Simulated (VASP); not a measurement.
Runs of VASP 6.6.1 on S. The structure is that of space group Fd-3m (No. 227), or close to it. The cells are those of the table. This isn't the form of S at room conditions, which is orthorhombic, of S8 rings.

```tsv
task	cell	gap on the mesh (eV)	pressure (GPa)
relaxation of cell and atoms	relaxed to 20 GPa from a = 4.087 Å, angles 60.0°, 2 atoms	none	19.9
single point	a = 3.502 Å, angles 60.0°, 2 atoms	none	39.6
single point	a = 3.369 Å, angles 60.0°, 2 atoms	none	59.4
relaxation of cell and atoms	relaxed from a = 4.087 Å, angles 60.0°, 2 atoms	none	0.0
single point	a = 4.072 Å, angles 60.0°, 2 atoms	none	(a)
```

Alike in all rows: level r2SCAN; potentials or basis VASP PAW PBE potentials, release 64 (S); no spin polarisation; k mesh 7 × 7 × 7; cutoff (eV) 550; smearing fermi-dirac 0.05 eV.

**Question.** Estimate the missing entries.

**Answer.** (a) -0.2.

Caveats: the PAW data sets were made with another functional, which shifts forces and pressure a little; the cell stands under pressure (at least some runs); the cell is relaxed towards a set pressure, so the run minimises the enthalpy, not the energy (at least some runs).

A gap of «none» marks levels without a gap at the run's occupations.

Wall-clock times with 2 atoms in the input: r2SCAN single point (3 runs), 43 to 79 s each; r2SCAN cell relaxation (2 runs), 84 s to 2.7 min each. They ran on one MPI rank of Intel Xeon (Emerald Rapids) or Intel Xeon 8481C. Launch command: `mpirun -np 1 vasp_std > vasp.out`. This isn't a like-for-like benchmark. The hosts were shared, so the times are rough.
